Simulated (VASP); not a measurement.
Input of a VASP 6.6.1 run:

Contents of POSCAR:

```
BiIr
1.0
    4.6117873377      0.0000000000      0.0000000000
    0.0000000000      4.6117873377      0.0000000000
    0.0000000000      0.0000000000      3.6610951706
Bi Ir
2 2
Direct
    0.0000000000      0.5000000000      0.5000000000
    0.5000000000      0.0000000000      0.5000000000
    0.0000000000      0.0000000000      0.0000000000
    0.5000000000      0.5000000000      0.0000000000
```

File INCAR.step1:

```
PREC     = Accurate       # precision mode
ENCUT    = 550            # plane-wave cutoff, eV
ISMEAR   = -1             # smearing method
SIGMA    = 0.1            # smearing width, eV
LREAL    = F              # projectors in reciprocal space
LASPH    = T              # aspherical terms in the spheres
NELM     = 120            # most SCF steps
NBANDS   = 32             # bands
GGA      = PE             # functional
ALGO     = Normal         # electronic algorithm
EDIFF    = 1E-5           # SCF threshold, eV
LWAVE    = T              # write WAVECAR
LCHARG   = F              # write CHGCAR
GGA_COMPAT= F
```

File INCAR.step2:

```
PREC     = Accurate       # precision mode
ENCUT    = 550            # plane-wave cutoff, eV
EDIFF    = 1E-6           # SCF threshold, eV
ISMEAR   = -1             # smearing method
SIGMA    = 0.1            # smearing width, eV
LREAL    = F              # projectors in reciprocal space
LASPH    = T              # aspherical terms in the spheres
NELM     = 120            # most SCF steps
ALGO     = Normal         # electronic algorithm
ISIF     = 2              # what is computed and relaxed
LWAVE    = F              # write WAVECAR
LCHARG   = T              # write CHGCAR
METAGGA  = R2SCAN         # meta-GGA
LMIXTAU  = T            
LELF     = T              # ELF
LVHAR    = T            
NBANDS   = 32             # bands
ISTART   = 1            
GGA_COMPAT= F
```

KPOINTS

```
Automatic mesh
0
Gamma
  7 7 8
```

Potentials or basis: VASP PAW PBE potentials, release 64 (Bi_d, Ir).

Command:

```bash
$ cat potpaw_PBE.64/Bi_d/POTCAR potpaw_PBE.64/Ir/POTCAR > POTCAR
$ cp INCAR.step1 INCAR
$ mpirun -np 1 vasp_std > vasp.out
$ cp INCAR.step2 INCAR
$ mpirun -np 1 vasp_std > vasp.out
```

(1) Predict the band gap on the k mesh.

(2) Predict the pressure.

Answers

(1) zero (bands 24 and 25 overlap by 3.32 eV).

(2) 5.6 GPa.

Caveat: the cell stands under pressure; the PAW data sets were made with another functional, which shifts forces and pressure a little; spin-orbit coupling is left out, which moves the levels of the heavy elements.

The r2SCAN single point behind this (4 atoms in its input) took 5.7 min of wall time on one MPI rank of Intel Xeon (Emerald Rapids). The host was shared, so the time is rough.
